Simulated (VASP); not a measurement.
A run of VASP 6.6.1 is set up as follows.

INCAR

```
SYSTEM = P
ALGO = Normal ; DIPOL = 0.5 0.5 0.500
EDIFF = 1E-6 ; ENCUT = 400
GGA = PE ; GGA_COMPAT = .False.
IDIPOL = 3 ; ISIF = 2
ISMEAR = -1 ; LASPH = .True.
LCHARG = .False. ; LDIPOL = .True.
LREAL = .False. ; LWAVE = .False.
NBANDS = 8 ; NELM = 120
NELMDL = -8 ; PREC = Accurate
SIGMA = 0.02
```

Contents of KPOINTS:

```
k-points
0
Gamma
  15 15 1
  0 0 0
```

Contents of POSCAR:

```
P
1.0
    2.3493561995      0.0000000000      0.0000000000
    0.0000000000      2.3493561995      0.0000000000
    0.0000000000      0.0000000000     16.0000000000
P
1
Direct
    0.0000000000      0.0000000000      0.5000000000
```

Potentials or basis: VASP PAW PBE potentials, release 64 (P).

Command:

```console
$ cat potpaw_PBE.64/P/POTCAR > POTCAR
$ mpirun -np 1 vasp_std > vasp.out
```

Q: Predict the band gap on the k mesh.

A: Zero (an odd number of electrons rules out a gap without spin polarisation).

Caveat: the cell differs from its parent crystal (plane stretched by 1.03); an odd number of electrons without spin polarisation forces a metal; a magnetic or distorted state may lie lower.

The PBE single point behind this needed 28 s on one MPI rank of Intel Xeon 8481C. The host was shared, so the time is rough.
